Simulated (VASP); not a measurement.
TiO2:

```
Ti O
1.0
     4.60016    0.00000    0.00000
     0.00000    4.60016    0.00000
     0.00000    0.00000    2.95108
Ti O
2 4
Direct
  0.00000 0.00000 0.00000
  0.50000 0.50000 0.50000
  0.30434 0.30434 0.00000
  0.80434 0.19566 0.50000
  0.19566 0.80434 0.50000
  0.69566 0.69566 0.00000
```

Program: VASP 6.6.1. Alike in all runs: task single point; potentials or basis VASP PAW PBE potentials, release 64 (Ti_sv, O); no spin polarisation; cell as given; k mesh 4 × 4 × 4; cutoff (eV) 520; smearing gaussian 0.05 eV.

Problem. Order these runs on this cell by their band gap on the k mesh, lowest first.
A. level PBE-based screened hybrid with 15 % exact exchange; share of exact exchange 0.15; screening parameter 0.5 1/Å
B. level PBE-based global hybrid with 35 % exact exchange; share of exact exchange 0.35
C. level r2SCAN0; share of exact exchange 0.25

Solution. A (2.33 eV), C (4.43 eV), B (5.11 eV).

Caveats: all runs use coarse meshes.

A k mesh can miss the band edges.

Timing: 3 timed runs behind this (inputs of 6 atoms) took 22 to 42 min of wall time each, on 2 MPI ranks of AMD EPYC 7R13 (Zen 3) or Intel Xeon Platinum 8259CL (Skylake/Cascade Lake). Among them: r2SCAN0 single point, 42 min. Launch command: `mpirun -np 2 vasp_std > vasp.out`. The hosts were shared, so the times are rough.
